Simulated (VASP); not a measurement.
# ScAlN2 (P4/mmm) in VASP: notebook

Aim: see how the results for ScAlN2 move with the level of theory and the settings. Levels: PBE, r2SCAN. Tasks: single point.

Program: VASP 6.6.1. These are calculated values, not measurements. Logs are shortened: lines on timing, memory, paths and dates and some standing lists are left out, and cuts for length are marked.

## 1. The cell of the first run

It takes space group P4/mmm (No. 123, tetragonal). Conventional cell: a = 3.090 Å, b = 3.090 Å, c = 4.389 Å, α = 90.00°, β = 90.00°, γ = 90.00°. Sc (site symmetry 4/mmm) has 6 N at 2.19 Å within 2.9 Å. Within 2.9 Å of N (site symmetry 4/mmm) lie 4 Al at 2.19 Å and 2 Sc at 2.19 Å. Within 2.9 Å of N (site symmetry 4/mmm) lie 4 Sc at 2.19 Å and 2 Al at 2.19 Å. Al (site symmetry 4/mmm) has 6 N at 2.19 Å within 2.9 Å.

## 2. Single point, PBE (volume changed by +3%)

File INCAR:

```
SYSTEM = ScAlN2
PREC = Accurate ; ENCUT = 520
EDIFF = 1E-6 ; ISMEAR = 0
SIGMA = 0.01 ; LREAL = .False.
LASPH = .True. ; NELM = 60
ALGO = Normal ; ISIF = 2
LWAVE = .False. ; LCHARG = .True.
GGA = PE ; LELF = .True.
LVHAR = .True. ; NBANDS = 20
```

File KPOINTS:

```
Automatic mesh
0
Gamma
  8 8 6
  0 0 0
```

File POSCAR:

```
ScAlN2
1.0
    3.0901141847      0.0000000000      0.0000000000
    0.0000000000      3.0901141847      0.0000000000
    0.0000000000      0.0000000000      4.3887212368
Sc N Al
1 2 1
Direct
    0.0000000000      0.0000000000      0.0000000000
    0.0000000000      0.0000000000      0.5000000000
    0.5000000000      0.5000000000      0.0000000000
    0.5000000000      0.5000000000      0.5000000000
```

Potentials or basis: VASP PAW PBE potentials, release 64 (Sc_sv, N, Al).

On the command line:

```
> cat potpaw_PBE.64/Sc_sv/POTCAR potpaw_PBE.64/N/POTCAR potpaw_PBE.64/Al/POTCAR > POTCAR
> mpirun -np 1 vasp_std > vasp.out
```

OUTCAR:

```text
SYSTEM = ScAlN2
   PREC = Accurate
   ENCUT = 520
   EDIFF = 1E-6
   ISMEAR = 0
   LREAL = .False.
   LASPH = .True.
   NELM = 60
   ISIF = 2
   GGA = PE

 ion  position               nearest neighbor table
   1  0.000  0.000  0.000-   3 2.19   3 2.19   3 2.19   3 2.19   2 2.19   2 2.19   4 3.10   4 3.10
                             4 3.10   4 3.10   4 3.10   4 3.10   4 3.10   4 3.10
   2  0.000  0.000  0.500-   4 2.19   4 2.19   4 2.19   4 2.19   1 2.19   1 2.19
   3  0.500  0.500  0.000-   1 2.19   1 2.19   1 2.19   1 2.19   4 2.19   4 2.19
   4  0.500  0.500  0.500-   2 2.19   2 2.19   2 2.19   2 2.19   3 2.19   3 2.19   1 3.10   1 3.10
                             1 3.10   1 3.10   1 3.10   1 3.10   1 3.10   1 3.10

  LATTYP: Found a simple tetragonal cell.
 ALAT       =     3.0901141847
 C/A-ratio  =     1.4202456526

  Lattice vectors:

 A1 = (   3.0901141847,   0.0000000000,   0.0000000000)
 A2 = (   0.0000000000,   3.0901141847,   0.0000000000)
 A3 = (   0.0000000000,   0.0000000000,   4.3887212368)

Analysis of symmetry for initial positions (statically):
=====================================================================
 Subroutine PRICEL returns:
 Original cell was already a primitive cell.

 Routine SETGRP: Setting up the symmetry group for a
 simple tetragonal supercell.

 Subroutine GETGRP returns: Found 16 space group operations
 (whereof 16 operations were pure point group operations)
 out of a pool of 16 trial point group operations.

The static configuration has the point symmetry D_4h.

Analysis of symmetry for dynamics (positions and initial velocities):
=====================================================================
 Subroutine PRICEL returns:
 Original cell was already a primitive cell.

 Routine SETGRP: Setting up the symmetry group for a
 simple tetragonal supercell.

 Subroutine GETGRP returns: Found 16 space group operations
 (whereof 16 operations were pure point group operations)
 out of a pool of 16 trial point group operations.

The dynamic configuration has the point symmetry D_4h.

 Subroutine INISYM returns: Found 16 space group operations
 (whereof 16 operations are pure point group operations),
 and found     1 'primitive' translations

----------------------------------------------------------------------------------------

                                     Primitive cell

  volume of cell :      41.9070

  direct lattice vectors                    reciprocal lattice vectors
     3.090114185  0.000000000  0.000000000     0.323612637  0.000000000  0.000000000
     0.000000000  3.090114185  0.000000000     0.000000000  0.323612637  0.000000000
     0.000000000  0.000000000  4.388721237     0.000000000  0.000000000  0.227856805

  length of vectors
     3.090114185  3.090114185  4.388721237     0.323612637  0.323612637  0.227856805

  position of ions in fractional coordinates (direct lattice)
     0.000000000  0.000000000  0.000000000
     0.000000000  0.000000000  0.500000000
     0.500000000  0.500000000  0.000000000
     0.500000000  0.500000000  0.500000000

  ion indices of the primitive-cell ions
   primitive index   ion index
                 1           1
                 2           2
                 3           3
                 4           4

----------------------------------------------------------------------------------------

 KPOINTS: Automatic mesh

Automatic generation of k-mesh.
 Grid dimensions read from file:
 generate k-points for:    8    8    6

 Generating k-lattice:

  Cartesian coordinates                     Fractional coordinates (reciprocal lattice)
     0.040451580  0.000000000  0.000000000     0.125000000  0.000000000  0.000000000
     0.000000000  0.040451580  0.000000000     0.000000000  0.125000000  0.000000000
     0.000000000  0.000000000  0.037976134     0.000000000  0.000000000  0.166666667

  Length of vectors
     0.040451580  0.040451580  0.037976134

  Shift w.r.t. Gamma in fractional coordinates (k-lattice)
     0.000000000  0.000000000  0.000000000

 Subroutine IBZKPT returns following result:
 ===========================================

 Found     60 irreducible k-points:

 Following reciprocal coordinates:
            Coordinates               Weight
  0.000000  0.000000  0.000000      1.000000
  0.125000  0.000000  0.000000      4.000000
  0.250000  0.000000  0.000000      4.000000
  0.375000  0.000000  0.000000      4.000000
  0.500000  0.000000  0.000000      2.000000
  0.125000  0.125000  0.000000      4.000000
[... 16 lines left out ...]
  0.375000  0.125000  0.166667     16.000000
  0.500000  0.125000  0.166667      8.000000
 [... further k-points ...]
   k-points           NKPTS =     60   k-points in BZ     NKDIM =     60   number of bands    NBANDS=     20
   number of dos      NEDOS =    301   number of ions     NIONS =      4
   total plane-waves  NPLWV =  20736
   dimension x,y,z NGX =    24 NGY =   24 NGZ =   36
   dimension x,y,z NGXF=    48 NGYF=   48 NGZF=   72
   ions per type =               1   2   1
   NGX,Y,Z   is equivalent  to a cutoff of  12.91, 12.91, 13.64 a.u.
   NGXF,Y,Z  is equivalent  to a cutoff of  25.82, 25.82, 27.27 a.u.
 SYSTEM =  ScAlN2
   PREC   = accura    normal or accurate (medium, high low for compatibility)
   ISTART =      0    job   : 0-new  1-cont  2-samecut
   ICHARG =      2    charge: 1-file 2-atom 10-const
   ISPIN  =      1    spin polarized calculation?
   LNONCOLLINEAR =      F non collinear calculations
   LSORBIT =      F    spin-orbit coupling
   LASPH  =      T    aspherical Exc in radial PAW
   ENCUT  =  520.0 eV  38.22 Ry    6.18 a.u.   5.75  5.75  8.16*2*pi/ulx,y,z
   NELM   =     60;   NELMIN=  2; NELMDL= -5     # of ELM steps
   EDIFF  = 0.1E-05   stopping-criterion for ELM
   LREAL  =      F    real-space projection
   EDIFFG = 0.1E-04   stopping-criterion for IOM
   NSW    =      0    number of steps for IOM
   IBRION =     -1    ionic relax: 0-MD 1-quasi-New 2-CG
   NFREE  =      0    steps in history (QN), initial steepest desc. (CG)
   ISIF   =      2    stress and relaxation
   ISYM   =      2    0-nonsym 1-usesym 2-fastsym
   POTIM  = 0.5000    time-step for ionic-motion
   TEBEG  =    0.0;   TEEND  =   0.0 temperature during run
   PSTRESS=    0.0 pullay stress
   NELECT =      24.0000    total number of electrons
   NUPDOWN=      -1.0000    fix difference up-down
   EMIN   =  10.00;   EMAX   =-10.00  energy-range for DOS
   EFERMI =   0.00;   METHOD = LEGACY
   ISMEAR =     0;   SIGMA  =   0.01  broadening in eV -4-tet -1-fermi 0-gaus
   EFERMI_NEDOS =   21; number of points for ismear=-14 and -15
   IALGO  =     38    algorithm
   IMIX   =      4    mixing-type and parameters
     AMIX     =   0.40;   BMIX     =  1.00
     AMIX_MAG =   1.60;   BMIX_MAG =  1.00
  volume/ion in A,a.u.               =      10.48        70.70
  Fermi-wavevector in a.u.,A,eV,Ry     =   1.359512  2.569104 25.147262  1.848272
  Thomas-Fermi vector in A             =   2.486253
   LORBIT       =      0    0 simple, 1 ext, 2 COOP (PROOUT), +10 PAW based schemes
   GGA     = PE    functional components
   LHFCALC =     F    Hartree Fock is set to
   AEXX    =    0.0000 exact exchange contribution
   IVDW    =     0    specifies the selected vdW correction
   LEPSILON=     F    determine dielectric tensor
   LRPA    =     F    only Hartree local field effects (RPA)
 non-spin polarized calculation
 Gauss-broadening in eV      SIGMA  =   0.01
  energy-cutoff  :      520.00
  volume of cell :       41.91
 maximum number of plane-waves:      1176
 NGX is ok and might be reduce to    24
   NGX = 11   NGY = 11   NGZ = 17

 number of electron      23.9999993 magnetization

 Free energy of the ion-electron system (eV)
  ---------------------------------------------------
  ext. energy  EPLUGINS =         0.00000000
  ---------------------------------------------------
  free energy    TOTEN  =       -32.16362340 eV

  energy without entropy =      -32.16362340  energy(sigma->0) =      -32.16362340

 E-fermi :   7.1994     XC(G=0): -11.7849

 val. band max:        7.0372690455   @ k =   0.0000   0.0000   0.0000
 cond. band min:       7.8089702811   @ k =   0.0000   0.0000   0.0000
 fundamental gap:      0.7717012356
 Fermi energy:         7.1993929442

 k-point     1 :       0.0000    0.0000    0.0000
  band No.  band energies     occupation
      1     -40.8957      2.00000
      2     -19.6627      2.00000
      3     -19.4021      2.00000
      4     -19.4021      2.00000
      5      -8.3379      2.00000
      6      -6.0858      2.00000
[... 12 lines left out ...]
     19      14.8493      0.00000
     20      16.6280      0.00000

 k-point     2 :       0.1250    0.0000    0.0000
  band No.  band energies     occupation
      1     -40.8889      2.00000
      2     -19.6548      2.00000
      3     -19.4822      2.00000
      4     -19.3921      2.00000
      5      -8.1598      2.00000
      6      -5.9901      2.00000
[... 12 lines left out ...]
     19      15.2703      0.00000
     20      17.0656      0.00000

 k-point     3 :       0.2500    0.0000    0.0000
  band No.  band energies     occupation
      1     -40.8722      2.00000
      2     -19.6701      2.00000
      3     -19.6356      2.00000
      4     -19.3679      2.00000
      5      -7.6775      2.00000
      6      -5.7844      2.00000
[... 12 lines left out ...]
     19      15.7655      0.00000
     20      17.5393      0.00000

 k-point     4 :       0.3750    0.0000    0.0000
  band No.  band energies     occupation
      1     -40.8554      2.00000
      2     -19.8508      2.00000
      3     -19.6163      2.00000
      4     -19.3436      2.00000
      5      -7.0551      2.00000
      6      -5.6797      2.00000
[... 429 lines left out ...]
 k-point    23 :       0.3750    0.1250    0.1667
  band No.  band energies     occupation
      1     -40.8487      2.00000
      2     -19.8294      2.00000
      3     -19.6221      2.00000
      4     -19.4106      2.00000
      5      -6.8143      2.00000
      6      -5.7252      2.00000
[... 12 lines left out ...]
     19      14.9131      0.00000
     20      16.5609      0.00000

 k-point    24 :       0.5000    0.1250    0.1667
  band No.  band energies     occupation
      1     -40.8418      2.00000
      2     -19.9004      2.00000
      3     -19.6139      2.00000
      4     -19.3987      2.00000
      5      -6.4677      2.00000
      6      -5.7841      2.00000
[... 12 lines left out ...]
     19      15.1875      0.00000
     20      16.3869      0.00000

 [... further k-points ...]
[... 5 lines left out ...]
  --------------------------------------------------------------------------------------
  -------------------------------------------------------------------------------------
  Total       -1.3942963     -1.3942963     -1.3537394      0.0000000     -0.0000000      0.0000000
  in kB      -53.3063087    -53.3063087    -51.7557484      0.0000000     -0.0000000      0.0000000
  external PRESSURE =     -52.7894553 kB  Pullay stress =       0.0000000 kB

 VOLUME and BASIS-vectors are now :
 -----------------------------------------------------------------------------
  energy-cutoff  :      520.00
  volume of cell :       41.91
      direct lattice vectors                 reciprocal lattice vectors
     3.090114185  0.000000000  0.000000000     0.323612637  0.000000000  0.000000000
     0.000000000  3.090114185  0.000000000     0.000000000  0.323612637  0.000000000
     0.000000000  0.000000000  4.388721237     0.000000000  0.000000000  0.227856805

 POSITION                                       TOTAL-FORCE (eV/Angst)
 -----------------------------------------------------------------------------------
      0.00000      0.00000      0.00000         0.000000      0.000000      0.000000
      0.00000      0.00000      2.19436         0.000000      0.000000      0.000000
      1.54506      1.54506      0.00000         0.000000      0.000000      0.000000
      1.54506      1.54506      2.19436         0.000000      0.000000      0.000000
 -----------------------------------------------------------------------------------
    total drift:                                0.000000     -0.000000     -0.000000

  FREE ENERGIE OF THE ION-ELECTRON SYSTEM (eV)
  ---------------------------------------------------
  free  energy   TOTEN  =       -32.1636234047 eV

  energy  without entropy=      -32.1636234047  energy(sigma->0) =      -32.16362340
```

Wall time 17 s (1 thread of Intel Xeon 6975P-C (Granite Rapids), shared host); peak memory 0.19 GiB.

Results:

```yaml
Free_energy: -32.1636 eV
Pressure: -5.3 GPa
Band_gap_on_the_k_mesh: 0.77 eV, direct
```

## 3. Single point, PBE (volume changed by +6%)

File INCAR:

```
SYSTEM = ScAlN2
PREC = Accurate
ENCUT = 520
EDIFF = 1E-7
ISMEAR = 0
SIGMA = 0.01
LREAL = .False.
LASPH = .True.
NELM = 80
ALGO = Normal
ISIF = 2
LWAVE = .False.
LCHARG = .False.
GGA = PE
NBANDS = 20
```

File KPOINTS:

```
regular mesh
0
Gamma
  8 8 6
  0 0 0
```

File POSCAR:

```
ScAlN2
1.0
    3.1198286439      0.0000000000      0.0000000000
    0.0000000000      3.1198286439      0.0000000000
    0.0000000000      0.0000000000      4.4309230683
Sc N Al
1 2 1
Direct
    0.0000000000      0.0000000000      0.0000000000
    0.0000000000      0.0000000000      0.5000000000
    0.5000000000      0.5000000000      0.0000000000
    0.5000000000      0.5000000000      0.5000000000
```

Potentials or basis: VASP PAW PBE potentials, release 64 (Sc_sv, N, Al).

On the command line:

```
> cat potpaw_PBE.64/Sc_sv/POTCAR potpaw_PBE.64/N/POTCAR potpaw_PBE.64/Al/POTCAR > POTCAR
> mpirun -np 1 vasp_std > vasp.out
```

Wall time 17 s (1 thread of Intel Xeon 6975P-C (Granite Rapids), shared host); peak memory 0.19 GiB.

Results (log left out):

```yaml
Free_energy: -32.1041 eV
Pressure: -10.4 GPa
Band_gap_on_the_k_mesh: 0.82 eV, direct
```

Stress tensor (GPa, compression positive):
```
-10.51   0.00   0.00
  0.00 -10.51   0.00
  0.00   0.00 -10.26
```

Levels at points of the mesh, in eV from the valence-band top:
| k point | band 10 | band 11 | band 12 | band 13 | band 14 | band 15 |
| --- | --- | --- | --- | --- | --- | --- |
| (0.00, 0.00, 0.00) | -0.04 | 0.00 | 0.00 | 0.82 | 1.70 | 3.74 |
| (0.50, 0.00, 0.00) | -2.63 | -1.62 | -1.13 | 4.22 | 4.45 | 4.91 |
| (0.50, 0.50, 0.00) | -1.24 | -1.24 | -0.78 | 1.33 | 1.33 | 1.62 |
| (0.00, 0.00, 0.50) | -2.05 | -0.46 | -0.46 | 1.06 | 4.43 | 4.57 |
| (0.50, 0.00, 0.50) | -2.59 | -1.46 | -1.31 | 4.47 | 4.82 | 5.13 |
| (0.50, 0.50, 0.50) | -2.63 | -2.21 | -2.21 | 3.75 | 3.75 | 4.98 |

 A k mesh can miss the band edges.

## 4. Single point, r2SCAN (volume changed by -6%)

File POSCAR:

```
ScAlN2
1.0
    2.9824562361      0.0000000000      0.0000000000
    0.0000000000      2.9824562361      0.0000000000
    0.0000000000      0.0000000000      4.2308135769
Sc N Al
1 2 1
Direct
    0.0000000000      0.0000000000      0.0000000000
    0.0000000000      0.0000000000      0.5000000000
    0.5000000000      0.5000000000      0.0000000000
    0.5000000000      0.5000000000      0.5000000000
```

File INCAR.step1:

```
  PREC = Accurate
  ENCUT = 520
  ISMEAR = 0
  SIGMA = 0.01
  LREAL = False
  LASPH = True
  NELM = 80
  NBANDS = 20
  GGA = PE
  ALGO = Normal
  EDIFF = 1E-4
  LWAVE = True
  LCHARG = False
```

File INCAR.step2:

```
  PREC = Accurate
  ENCUT = 520
  EDIFF = 1E-7
  ISMEAR = 0
  SIGMA = 0.01
  LREAL = False
  LASPH = True
  NELM = 80
  ALGO = Normal
  ISIF = 2
  LWAVE = False
  LCHARG = False
  METAGGA = R2SCAN
  LMIXTAU = True
  NBANDS = 20
  ISTART = 1
```

File KPOINTS:

```
regular mesh
0
Gamma
  8 8 6
```

On the command line:

```
> cat potpaw_PBE.64/Sc_sv/POTCAR potpaw_PBE.64/N/POTCAR potpaw_PBE.64/Al/POTCAR > POTCAR
> cp INCAR.step1 INCAR
> mpirun -np 1 vasp_std > vasp.out
> cp INCAR.step2 INCAR
> mpirun -np 1 vasp_std > vasp.out
```

It took 49 s on 1 thread of Intel Xeon 6975P-C (Granite Rapids), shared host; peak memory 0.19 GiB.

The run converged. Its results:

```
Free energy            : -42.7726 eV
Pressure               : 17.6 GPa
Band gap on the k mesh : 0.99 eV, direct
```

Stress tensor (GPa, compression positive):
```
17.73  0.00  0.00
 0.00 17.73  0.00
 0.00  0.00 17.37
```

Levels at points of the mesh, in eV from the valence-band top:
```tsv
k point	band 10	band 11	band 12	band 13	band 14	band 15
(0.00, 0.00, 0.00)	-0.05	0.00	0.00	0.99	3.71	4.55
(0.50, 0.00, 0.00)	-3.24	-1.74	-1.47	5.21	5.50	6.14
(0.50, 0.50, 0.00)	-1.25	-1.25	-0.77	1.56	1.56	3.34
(0.00, 0.00, 0.50)	-2.45	-0.50	-0.50	1.30	5.35	6.13
(0.50, 0.00, 0.50)	-3.20	-1.87	-1.71	5.79	6.11	6.37
(0.50, 0.50, 0.50)	-3.13	-2.27	-2.27	4.63	4.63	6.93
```

Caveat: the PAW data sets were made with another functional, which shifts forces and pressure a little.

## 5. Single point, r2SCAN (volume changed by -3%)

File POSCAR:

```
ScAlN2
1.0
    3.0138528195      0.0000000000      0.0000000000
    0.0000000000      3.0138528195      0.0000000000
    0.0000000000      0.0000000000      4.2753517296
Sc N Al
1 2 1
Direct
    0.0000000000      0.0000000000      0.0000000000
    0.0000000000      0.0000000000      0.5000000000
    0.5000000000      0.5000000000      0.0000000000
    0.5000000000      0.5000000000      0.5000000000
```

File INCAR.step1:

```
PREC = Accurate
ENCUT = 520
ISMEAR = 0
SIGMA = 0.01
LREAL = F
LASPH = T
NELM = 80
NBANDS = 20
GGA = PE
ALGO = Normal
EDIFF = 1E-4
LWAVE = T
LCHARG = F
```

File INCAR.step2:

```
PREC = Accurate
ENCUT = 520
EDIFF = 1E-6
ISMEAR = 0
SIGMA = 0.01
LREAL = F
LASPH = T
NELM = 80
ALGO = Normal
ISIF = 2
LWAVE = F
LCHARG = T
METAGGA = R2SCAN
LMIXTAU = T
LELF = T
LVHAR = T
NBANDS = 20
ISTART = 1
```

File KPOINTS:

```
Automatic mesh
0
Gamma
  8 8 6
```

On the command line:

```
> cat potpaw_PBE.64/Sc_sv/POTCAR potpaw_PBE.64/N/POTCAR potpaw_PBE.64/Al/POTCAR > POTCAR
> cp INCAR.step1 INCAR
> mpirun -np 1 vasp_std > vasp.out
> cp INCAR.step2 INCAR
> mpirun -np 1 vasp_std > vasp.out
```

Run time: 49 s. Hardware: 1 thread of Intel Xeon 6975P-C (Granite Rapids), shared host; peak memory 0.19 GiB.

The run converged. Its results:

| Property | Result |
| --- | --- |
| Free energy | -42.8720 eV |
| Pressure | 8.7 GPa |
| Band gap on the k mesh | 1.06 eV, direct |

Stress tensor (GPa, compression positive):
```
8.78 0.00 0.00
0.00 8.78 0.00
0.00 0.00 8.55
```

Levels at points of the mesh, in eV from the valence-band top:
| k point | band 10 | band 11 | band 12 | band 13 | band 14 | band 15 |
| --- | --- | --- | --- | --- | --- | --- |
| (0.00, 0.00, 0.00) | -0.05 | 0.00 | 0.00 | 1.06 | 3.38 | 4.48 |
| (0.50, 0.00, 0.00) | -3.11 | -1.73 | -1.40 | 5.11 | 5.38 | 5.97 |
| (0.50, 0.50, 0.00) | -1.27 | -1.27 | -0.79 | 1.63 | 1.63 | 3.10 |
| (0.00, 0.00, 0.50) | -2.36 | -0.50 | -0.50 | 1.35 | 5.23 | 5.97 |
| (0.50, 0.00, 0.50) | -3.07 | -1.78 | -1.62 | 5.64 | 5.94 | 6.20 |
| (0.50, 0.50, 0.50) | -3.03 | -2.28 | -2.28 | 4.55 | 4.55 | 6.65 |

Caveat: the PAW data sets were made with another functional, which shifts forces and pressure a little. A k mesh can miss the band edges.

## 6. Overview

| level | cell | gap on the mesh (eV) | pressure (GPa) |
| --- | --- | --- | --- |
| PBE | a = 3.090, b = 3.090, c = 4.389 Å, 4 atoms | 0.77 | -5.3 |
| PBE | a = 3.120, b = 3.120, c = 4.431 Å, 4 atoms | 0.82 | -10.4 |
| r2SCAN | a = 2.982, b = 2.982, c = 4.231 Å, 4 atoms | 0.99 | 17.6 |
| r2SCAN | a = 3.014, b = 3.014, c = 4.275 Å, 4 atoms | 1.06 | 8.7 |

Alike in all rows: task single point; potentials or basis VASP PAW PBE potentials, release 64 (Sc_sv, N, Al); no spin polarisation; k mesh 8 × 8 × 6; cutoff (eV) 520; smearing gaussian 0.01 eV.

Caveats: the PAW data sets were made with another functional, which shifts forces and pressure a little (some runs).

Absolute energies hang on the potentials; compare differences alone.
